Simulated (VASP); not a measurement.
## WSe2: single point with PBEsol+D4

WSe2, a slab with vacuum:

```xyz
3
Lattice="3.2499 0.0000 0.0000 -1.6250 2.8145 0.0000 0.0000 0.0000 33.3967" Properties=species:S:1:pos:R:3 pbc="T T T"
Se    1.6250    0.9382   18.8278
Se    1.6250    0.9382   22.1983
W    -1.6250    2.8145   20.5178
```

```json
{"Program": "VASP 6.6.1", "Task": "single point", "Functional": "PBEsol", "Dispersion": "D4", "Potentials or basis": "VASP PAW PBE potentials, release 64 (Se, W_sv)", "Cutoff": "400 eV", "k mesh": "12 × 12 × 1", "Occupations": "gaussian, width 0.04 eV", "Spin": "no spin polarisation"}
```

| Quantity | Value |
| --- | --- |
| Largest force | 0.143 eV/Å |
| Band gap on the k mesh | 1.64 eV (least direct gap 1.79 eV) |
| Dispersion energy per atom | -0.194 eV |

Forces on the atoms (eV/Å):
```
Se   0.000  0.000  0.140
Se   0.000  0.000  0.002
W    0.000  0.000 -0.143
```

Levels at points of the mesh, in eV from the valence-band top:
| k point | band 10 | band 11 | band 12 | band 13 | band 14 | band 15 | band 16 | band 17 |
| --- | --- | --- | --- | --- | --- | --- | --- | --- |
| (0.00, 0.00, 0.00) | -2.28 | -1.10 | -1.10 | -0.51 | 3.11 | 3.11 | 3.28 | 3.28 |
| (0.50, 0.00, 0.00) | -2.97 | -2.26 | -1.05 | -0.78 | 2.62 | 2.88 | 3.75 | 4.51 |

It took 2.3 min on 1 thread of Intel Xeon 8481C, on a shared host, peak memory 0.38 GiB.

Caveat: the PAW data sets were made with another functional, which shifts forces and pressure a little; spin-orbit coupling is left out, which moves the levels of the heavy elements.
